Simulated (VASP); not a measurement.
A run of VASP 6.6.1 is set up as follows.

File INCAR:

```
SYSTEM = Te2Mo
PREC = Accurate
ENCUT = 520
EDIFF = 1E-6
ISMEAR = 0
SIGMA = 0.1
LREAL = .FALSE.
LASPH = .TRUE.
NELM = 60
ALGO = Fast
ISIF = 2
LWAVE = .FALSE.
LCHARG = .TRUE.
GGA = PE
IVDW = 12
LVHAR = .TRUE.
NBANDS = 64
KPAR = 4
```

File KPOINTS:

```
Automatic mesh
0
G
  6 10 4
  0 0 0
```

Contents of POSCAR:

```
Te2Mo
1.0
    6.3306335788      0.0000000000     -0.0061163561
    0.0000000000      3.4691406121      0.0000000000
   -0.9602456895      0.0000000000     13.2761049853
Te Mo
8 4
Direct
    0.5565399859      0.7500000000      0.3452290016
    0.4434600141      0.2500000000      0.6547709984
    0.5891073198      0.2500000000      0.1066789689
    0.4108926802      0.7500000000      0.8933210311
    0.0968018118      0.7500000000      0.1554774239
    0.9031981882      0.2500000000      0.8445225761
    0.0535211808      0.2500000000      0.3928815062
    0.9464788192      0.7500000000      0.6071184938
    0.3198217621      0.7500000000      0.5064526065
    0.6801782379      0.2500000000      0.4935473935
    0.1821748405      0.2500000000      0.0081336927
    0.8178251595      0.7500000000      0.9918663073
```

Potentials or basis: VASP PAW PBE potentials, release 64 (Te, Mo_sv).

Run with:

```console
$ cat potpaw_PBE.64/Te/POTCAR potpaw_PBE.64/Mo_sv/POTCAR > POTCAR
$ mpirun -np 4 vasp_std > vasp.out
```

Question: What does it give for the largest force?

Answer: 0.015 eV/Å.

Question: Predict the band gap on the k mesh.

Answer: Zero (bands 52 and 53 overlap by 0.48 eV).

Stress tensor (GPa, compression positive):
```
 0.06  0.00  0.00
 0.00 -0.02  0.00
 0.00  0.00 -0.02
```

Caveat: spin-orbit coupling is left out, which moves the levels of the heavy elements.

Time and hardware: the PBE+D3(BJ) single point behind this (12 atoms in its input) took 16 min of wall time on 4 MPI ranks of virtual AMD Turin. The host was shared with other jobs.
